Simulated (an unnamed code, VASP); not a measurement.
One calculation of Sc, two programs

```
CELL_PARAMETERS angstrom
3.27429 0.00000 0.00000
-1.63715 2.83562 0.00000
0.00000 0.00000 5.08513
ATOMIC_POSITIONS crystal
Sc 0.33333 0.66667 0.75000
Sc 0.66667 0.33333 0.25000
```

Alike in both runs: functional PBEsol; k mesh 14 × 14 × 8; occupations gaussian, width 0.05 eV; no spin polarisation.

The unnamed code relaxed the structure, and its values are those at the end. VASP's run is a single point on that final structure, the one shown.

```csv
,VASP,unnamed code
version,VASP 6.6.1,unnamed code
potentials or method,"VASP PAW PBE potentials, release 64 (Sc_sv)","scalar-relativistic, plane waves, PAW"
plane-wave cutoff (eV),520,420
valence electrons in the cell,22,22
```

```tsv
	VASP	unnamed code	unnamed code less VASP
pressure (GPa)	0.0	0.0	0.00
```

VASP's potentials were made for PBE, not for PBEsol. The functional is the same, so the differences come from potentials, cutoffs and numerics.
